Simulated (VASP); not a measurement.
# Sn (Fd-3m) in VASP: further runs

Runs on Sn. Level: r2SCAN+rVV10. Tasks: single point.

Everything below comes from runs of VASP 6.6.1. Logs are shortened: lines on timing, memory, paths and dates and some standing lists are left out, and cuts for length are marked.

### 1 The cell of the first run

Symmetry: Fd-3m, No. 227, cubic system. The conventional cell has a = 6.570 Å, b = 6.570 Å, c = 6.570 Å, α = 90.00°, β = 90.00°, γ = 90.00°. Within 3.7 Å of Sn (site symmetry -43m) lie 4 Sn at 2.84 Å.

This isn't the form of Sn at room conditions, which is tetragonal (white tin).

### 2 Single point, r2SCAN+rVV10

Contents of POSCAR:

```
Sn
1.0
    0.0000000000      3.2849870000      3.2849870000
    3.2849870000      0.0000000000      3.2849870000
    3.2849870000      3.2849870000      0.0000000000
Sn
2
Direct
    0.5000000000      0.5000000000      0.5000000000
    0.7500000000      0.7500000000      0.7500000000
```

Contents of INCAR.step1:

```
SYSTEM = Sn
  PREC = Accurate
  ENCUT = 550
  ISMEAR = 0
  SIGMA = 0.1
  LREAL = .False.
  LASPH = .True.
  NELM = 120
  NBANDS = 21
  GGA = PE
  ALGO = Normal
  EDIFF = 1E-5
  LWAVE = .True.
  LCHARG = .False.
  GGA_COMPAT = .False.
```

Contents of INCAR.step2:

```
SYSTEM = Sn
  PREC = Accurate
  ENCUT = 550
  EDIFF = 1E-6
  ISMEAR = 0
  SIGMA = 0.1
  LREAL = .False.
  LASPH = .True.
  NELM = 120
  ALGO = Normal
  ISIF = 2
  LWAVE = .False.
  LCHARG = .False.
  METAGGA = R2SCAN
  LMIXTAU = .True.
  LUSE_VDW = .True.
  IVDW_NL = 2
  BPARAM = 11.95
  CPARAM = 0.0093
  NBANDS = 21
  ISTART = 1
  GGA_COMPAT = .False.
```

Contents of KPOINTS:

```
regular mesh
0
Gamma
  6 6 6
  0 0 0
```

Potentials or basis: VASP PAW PBE potentials, release 64 (Sn_d).

On the command line:

```console
> cat potpaw_PBE.64/Sn_d/POTCAR > POTCAR
> cp INCAR.step1 INCAR
> mpirun -np 1 vasp_std > vasp.out
> cp INCAR.step2 INCAR
> mpirun -np 1 vasp_std > vasp.out
```

OUTCAR:

```text
SYSTEM = Sn
   PREC = Accurate
   ENCUT = 550
   EDIFF = 1E-6
   ISMEAR = 0
   LREAL = .False.
   LASPH = .True.
   NELM = 120
   ISIF = 2
   METAGGA = R2SCAN
   IVDW_NL = 2
   BPARAM = 11.95
   ISTART = 1

 ion  position               nearest neighbor table
   1  0.500  0.500  0.500-   2 2.84   2 2.84   2 2.84   2 2.84
   2  0.750  0.750  0.750-   1 2.84   1 2.84   1 2.84   1 2.84

  LATTYP: Found a face centered cubic cell.
 ALAT       =     6.5699740000

  Lattice vectors:

 A1 = (   0.0000000000,   3.2849870000,   3.2849870000)
 A2 = (   3.2849870000,   0.0000000000,   3.2849870000)
 A3 = (   3.2849870000,   3.2849870000,   0.0000000000)

Analysis of symmetry for initial positions (statically):
=====================================================================
 Subroutine PRICEL returns:
 Original cell was already a primitive cell.

 Routine SETGRP: Setting up the symmetry group for a
 face centered cubic supercell.

 Subroutine GETGRP returns: Found 48 space group operations
 (whereof 24 operations were pure point group operations)
 out of a pool of 48 trial point group operations.

The static configuration has the point symmetry T_d .
 The point group associated with its full space group is O_h .

Analysis of symmetry for dynamics (positions and initial velocities):
=====================================================================
 Subroutine PRICEL returns:
 Original cell was already a primitive cell.

 Routine SETGRP: Setting up the symmetry group for a
 face centered cubic supercell.

 Subroutine GETGRP returns: Found 48 space group operations
 (whereof 24 operations were pure point group operations)
 out of a pool of 48 trial point group operations.

The dynamic configuration has the point symmetry T_d .
 The point group associated with its full space group is O_h .

 Subroutine INISYM returns: Found 48 space group operations
 (whereof 24 operations are pure point group operations),
 and found     1 'primitive' translations

----------------------------------------------------------------------------------------

                                     Primitive cell

  volume of cell :      70.8975

[... 71 lines left out ...]
   ISTART =      1    job   : 0-new  1-cont  2-samecut
   ICHARG =      0    charge: 1-file 2-atom 10-const
   ISPIN  =      1    spin polarized calculation?
   LNONCOLLINEAR =      F non collinear calculations
   LSORBIT =      F    spin-orbit coupling
   LASPH  =      T    aspherical Exc in radial PAW
   ENCUT  =  550.0 eV  40.42 Ry    6.36 a.u.   8.88  8.88  8.88*2*pi/ulx,y,z
   NELM   =    120;   NELMIN=  2; NELMDL=  0     # of ELM steps
   EDIFF  = 0.1E-05   stopping-criterion for ELM
   LREAL  =      F    real-space projection
   EDIFFG = 0.1E-04   stopping-criterion for IOM
   NSW    =      0    number of steps for IOM
   IBRION =     -1    ionic relax: 0-MD 1-quasi-New 2-CG
   NFREE  =      0    steps in history (QN), initial steepest desc. (CG)
   ISIF   =      2    stress and relaxation
   ISYM   =      2    0-nonsym 1-usesym 2-fastsym
   POTIM  = 0.5000    time-step for ionic-motion
   TEBEG  =    0.0;   TEEND  =   0.0 temperature during run
   PSTRESS=    0.0 pullay stress
   NELECT =      28.0000    total number of electrons
   NUPDOWN=      -1.0000    fix difference up-down
   EMIN   =  10.00;   EMAX   =-10.00  energy-range for DOS
   EFERMI =   0.00;   METHOD = LEGACY
   ISMEAR =     0;   SIGMA  =   0.10  broadening in eV -4-tet -1-fermi 0-gaus
   EFERMI_NEDOS =   21; number of points for ismear=-14 and -15
   IALGO  =     38    algorithm
   IMIX   =      4    mixing-type and parameters
     AMIX     =   0.40;   BMIX     =  1.00
     AMIX_MAG =   1.60;   BMIX_MAG =  1.00
  volume/ion in A,a.u.               =      35.45       239.22
  Fermi-wavevector in a.u.,A,eV,Ry     =   1.201113  2.269774 19.628749  1.442672
  Thomas-Fermi vector in A             =   2.336931
   LORBIT       =      0    0 simple, 1 ext, 2 COOP (PROOUT), +10 PAW based schemes
   METAGGA = R2SCAN    functional components
   LHFCALC =     F    Hartree Fock is set to
   AEXX    =    0.0000 exact exchange contribution
   IVDW_NL    =     2    kernel type
   BPARAM     =11.9500
   IVDW    =     0    specifies the selected vdW correction
   LEPSILON=     F    determine dielectric tensor
   LRPA    =     F    only Hartree local field effects (RPA)
 non-spin polarized calculation
 Gauss-broadening in eV      SIGMA  =   0.10
  energy-cutoff  :      550.00
  volume of cell :       70.90
 maximum number of plane-waves:      2090
   NGX = 17   NGY = 17   NGZ = 17

 number of electron      27.9999984 magnetization

 Free energy of the ion-electron system (eV)
  ---------------------------------------------------
  ext. energy  EPLUGINS =         0.00000000
  ---------------------------------------------------
  free energy    TOTEN  =       -48.64812163 eV

  energy without entropy =      -48.64658600  energy(sigma->0) =      -48.64735381

 E-fermi :   5.1613     XC(G=0):  -9.4830

 val. band max:        4.7409448209   @ k =   0.1667   0.0000   0.0000
 cond. band min:       5.1854988576   @ k =   0.0000   0.0000   0.0000
 fundamental gap:      0.4445540366
 Fermi energy:         5.1613159914

 k-point     1 :       0.0000    0.0000    0.0000
  band No.  band energies     occupation
      1     -17.1367      2.00000
      2     -17.1367      2.00000
      3     -17.1367      2.00000
      4     -17.0748      2.00000
      5     -17.0748      2.00000
      6     -16.7810      2.00000
[... 373 lines left out ...]
     20      14.4383      0.00000
     21      15.7285      0.00000

------------------------ aborting loop because EDIFF is reached ----------------------------------------

  FORCE on cell =-STRESS in cart. coord.  units (eV):
  Direction    XX          YY          ZZ          XY          YZ          ZX
  --------------------------------------------------------------------------------------
  -------------------------------------------------------------------------------------
  Total       -0.2824600     -0.2824600     -0.2824600      0.0000000      0.0000000      0.0000000
  in kB       -6.3831719     -6.3831719     -6.3831719      0.0000000      0.0000000      0.0000000
  external PRESSURE =      -6.3831719 kB  Pullay stress =       0.0000000 kB

 VOLUME and BASIS-vectors are now :
 -----------------------------------------------------------------------------
  energy-cutoff  :      550.00
  volume of cell :       70.90
      direct lattice vectors                 reciprocal lattice vectors
     0.000000000  3.284987000  3.284987000    -0.152207604  0.152207604  0.152207604
     3.284987000  0.000000000  3.284987000     0.152207604 -0.152207604  0.152207604
     3.284987000  3.284987000  0.000000000     0.152207604  0.152207604 -0.152207604

 POSITION                                       TOTAL-FORCE (eV/Angst)
 -----------------------------------------------------------------------------------
      3.28499      3.28499      3.28499        -0.000000     -0.000000     -0.000000
      4.92748      4.92748      4.92748         0.000000      0.000000      0.000000
 -----------------------------------------------------------------------------------
    total drift:                                0.000000      0.000000      0.000000

  FREE ENERGIE OF THE ION-ELECTRON SYSTEM (eV)
  ---------------------------------------------------
  free  energy   TOTEN  =       -48.6481216255 eV

  energy  without entropy=      -48.6465859992  energy(sigma->0) =      -48.64735381
```

Wall time 3.1 min (1 thread of Intel Xeon 8481C, shared host); peak memory 0.39 GiB.

Results:

| Item | Value |
| --- | --- |
| Free energy | -48.6481 eV |
| Pressure | -0.6 GPa |
| Band gap on the k mesh | zero (filled and empty bands touch) |

Levels at points of the mesh, in eV from the Fermi level:
| k point | band 11 | band 12 | band 13 | band 14 | band 15 | band 16 | band 17 | band 18 |
| --- | --- | --- | --- | --- | --- | --- | --- | --- |
| (0.00, 0.00, 0.00) | -10.87 | -0.61 | 0.02 | 0.02 | 0.02 | 2.22 | 2.22 | 2.22 |
| (0.50, 0.00, 0.00) | -9.22 | -6.44 | -1.19 | -1.19 | 0.05 | 3.34 | 3.34 | 5.87 |
| (0.50, 0.50, 0.00) | -7.71 | -7.71 | -2.55 | -2.55 | 0.92 | 0.92 | 7.93 | 7.93 |

Caveat: the PAW data sets were made with another functional, which shifts forces and pressure a little; spin-orbit coupling is left out, which moves the levels of the heavy elements.

### 3 Single point, r2SCAN+rVV10

This run uses another cell than the first one, of 34.88 Å³/atom.

Contents of POSCAR:

```
Sn
1.0
    0.0000000000      3.2674198287      3.2674198287
    3.2674198287      0.0000000000      3.2674198287
    3.2674198287      3.2674198287      0.0000000000
Sn
2
Direct
    0.5000000000      0.5000000000      0.5000000000
    0.7500000000      0.7500000000      0.7500000000
```

Contents of INCAR.step1:

```
  ALGO = Normal
  EDIFF = 1E-5
  ENCUT = 550
  GGA = PE
  GGA_COMPAT = False
  ISMEAR = 0
  LASPH = True
  LCHARG = False
  LREAL = False
  LWAVE = True
  NBANDS = 21
  NELM = 120
  PREC = Accurate
  SIGMA = 0.1
```

Contents of INCAR.step2:

```
  ALGO = Normal
  BPARAM = 11.95
  CPARAM = 0.0093
  EDIFF = 1E-6
  ENCUT = 550
  GGA_COMPAT = False
  ISIF = 2
  ISMEAR = 0
  ISTART = 1
  IVDW_NL = 2
  LASPH = True
  LCHARG = False
  LMIXTAU = True
  LREAL = False
  LUSE_VDW = True
  LWAVE = False
  METAGGA = R2SCAN
  NBANDS = 21
  NELM = 120
  PREC = Accurate
  SIGMA = 0.1
```

Contents of KPOINTS:

```
k-points
0
Gamma
  12 12 12
```

Potentials or basis: VASP PAW PBE potentials, release 64 (Sn_d).

On the command line:

```console
> cat potpaw_PBE.64/Sn_d/POTCAR > POTCAR
> cp INCAR.step1 INCAR
> mpirun -np 1 vasp_std > vasp.out
> cp INCAR.step2 INCAR
> mpirun -np 1 vasp_std > vasp.out
```

OUTCAR:

```text
BPARAM = 11.95
   EDIFF = 1E-6
   ENCUT = 550
   ISIF = 2
   ISMEAR = 0
   ISTART = 1
   IVDW_NL = 2
   LASPH = True
   LREAL = False
   METAGGA = R2SCAN
   NELM = 120
   PREC = Accurate

 ion  position               nearest neighbor table
   1  0.500  0.500  0.500-   2 2.83   2 2.83   2 2.83   2 2.83
   2  0.750  0.750  0.750-   1 2.83   1 2.83   1 2.83   1 2.83

  LATTYP: Found a face centered cubic cell.
 ALAT       =     6.5348396574

  Lattice vectors:

 A1 = (   0.0000000000,   3.2674198287,   3.2674198287)
 A2 = (   3.2674198287,   0.0000000000,   3.2674198287)
 A3 = (   3.2674198287,   3.2674198287,   0.0000000000)

Analysis of symmetry for initial positions (statically):
=====================================================================
 Subroutine PRICEL returns:
 Original cell was already a primitive cell.

 Routine SETGRP: Setting up the symmetry group for a
 face centered cubic supercell.

 Subroutine GETGRP returns: Found 48 space group operations
 (whereof 24 operations were pure point group operations)
 out of a pool of 48 trial point group operations.

The static configuration has the point symmetry T_d .
 The point group associated with its full space group is O_h .

Analysis of symmetry for dynamics (positions and initial velocities):
=====================================================================
 Subroutine PRICEL returns:
 Original cell was already a primitive cell.

 Routine SETGRP: Setting up the symmetry group for a
 face centered cubic supercell.

 Subroutine GETGRP returns: Found 48 space group operations
 (whereof 24 operations were pure point group operations)
 out of a pool of 48 trial point group operations.

The dynamic configuration has the point symmetry T_d .
 The point group associated with its full space group is O_h .

 Subroutine INISYM returns: Found 48 space group operations
[... 112 lines left out ...]
   ISMEAR =     0;   SIGMA  =   0.10  broadening in eV -4-tet -1-fermi 0-gaus
   EFERMI_NEDOS =   21; number of points for ismear=-14 and -15
   IALGO  =     38    algorithm
   IMIX   =      4    mixing-type and parameters
     AMIX     =   0.40;   BMIX     =  1.00
     AMIX_MAG =   1.60;   BMIX_MAG =  1.00
  volume/ion in A,a.u.               =      34.88       235.40
  Fermi-wavevector in a.u.,A,eV,Ry     =   1.207571  2.281978 19.840383  1.458227
  Thomas-Fermi vector in A             =   2.343204
   LORBIT       =      0    0 simple, 1 ext, 2 COOP (PROOUT), +10 PAW based schemes
   METAGGA = R2SCAN    functional components
   LHFCALC =     F    Hartree Fock is set to
   AEXX    =    0.0000 exact exchange contribution
   IVDW_NL    =     2    kernel type
   BPARAM     =11.9500
   IVDW    =     0    specifies the selected vdW correction
   LEPSILON=     F    determine dielectric tensor
   LRPA    =     F    only Hartree local field effects (RPA)
 non-spin polarized calculation
 Gauss-broadening in eV      SIGMA  =   0.10
  energy-cutoff  :      550.00
  volume of cell :       69.77
 maximum number of plane-waves:      2085
   NGX = 17   NGY = 17   NGZ = 17

 number of electron      27.9999987 magnetization

 Free energy of the ion-electron system (eV)
  ---------------------------------------------------
  ext. energy  EPLUGINS =         0.00000000
  ---------------------------------------------------
  free energy    TOTEN  =       -48.68265414 eV

  energy without entropy =      -48.68229000  energy(sigma->0) =      -48.68247207

 E-fermi :   5.3434     XC(G=0):  -9.5612

 val. band max:        5.2019119157   @ k =   0.0833   0.0000   0.0000
 cond. band min:       5.3465422608   @ k =   0.0000   0.0000   0.0000
 fundamental gap:      0.1446303451
 Fermi energy:         5.3434422776

 k-point     1 :       0.0000    0.0000    0.0000
  band No.  band energies     occupation
      1     -17.0088      2.00000
      2     -17.0088      2.00000
      3     -17.0088      2.00000
      4     -16.9446      2.00000
      5     -16.9446      2.00000
      6     -16.6380      2.00000
[... 565 lines left out ...]
     20      13.4733      0.00000
     21      13.7259      0.00000

 [... further k-points ...]

------------------------ aborting loop because EDIFF is reached ----------------------------------------

  FORCE on cell =-STRESS in cart. coord.  units (eV):
  Direction    XX          YY          ZZ          XY          YZ          ZX
  --------------------------------------------------------------------------------------
  -------------------------------------------------------------------------------------
  Total       -0.0029505     -0.0029505     -0.0029505     -0.0000000      0.0000000     -0.0000000
  in kB       -0.0677589     -0.0677589     -0.0677589     -0.0000000      0.0000000     -0.0000000
  external PRESSURE =      -0.0677589 kB  Pullay stress =       0.0000000 kB

 VOLUME and BASIS-vectors are now :
 -----------------------------------------------------------------------------
  energy-cutoff  :      550.00
  volume of cell :       69.77
      direct lattice vectors                 reciprocal lattice vectors
     0.000000000  3.267419829  3.267419829    -0.153025943  0.153025943  0.153025943
     3.267419829  0.000000000  3.267419829     0.153025943 -0.153025943  0.153025943
     3.267419829  3.267419829  0.000000000     0.153025943  0.153025943 -0.153025943

 POSITION                                       TOTAL-FORCE (eV/Angst)
 -----------------------------------------------------------------------------------
      3.26742      3.26742      3.26742        -0.000000     -0.000000     -0.000000
      4.90113      4.90113      4.90113         0.000000      0.000000      0.000000
 -----------------------------------------------------------------------------------
    total drift:                                0.000000      0.000000      0.000000

  FREE ENERGIE OF THE ION-ELECTRON SYSTEM (eV)
  ---------------------------------------------------
  free  energy   TOTEN  =       -48.6826541382 eV

  energy  without entropy=      -48.6822899975  energy(sigma->0) =      -48.68247207
```

OUTCAR.step1:

```text
EDIFF = 1E-5
   ENCUT = 550
   GGA = PE
   ISMEAR = 0
   LASPH = True
[... 798 lines left out ...]
 -----------------------------------------------------------------------------------
      3.26742      3.26742      3.26742        -0.000000     -0.000000      0.000000
      4.90113      4.90113      4.90113         0.000000      0.000000     -0.000000
 -----------------------------------------------------------------------------------
    total drift:                                0.000000      0.000000      0.000000

  FREE ENERGIE OF THE ION-ELECTRON SYSTEM (eV)
  ---------------------------------------------------
  free  energy   TOTEN  =        -7.6671408921 eV

  energy  without entropy=       -7.6660029387  energy(sigma->0) =       -7.66657192
```

Wall time 6.3 min (1 thread of Intel Xeon 8481C, shared host); peak memory 0.45 GiB.

What came out:

| Quantity | Value |
| --- | --- |
| Free energy | -48.6827 eV |
| Pressure | 0.0 GPa |
| Band gap on the k mesh | zero (filled and empty bands touch) |

Caveat: the PAW data sets were made with another functional, which shifts forces and pressure a little; spin-orbit coupling is left out, which moves the levels of the heavy elements.

The gap in the log of VASP goes by the Fermi energy; the results here count the filled bands.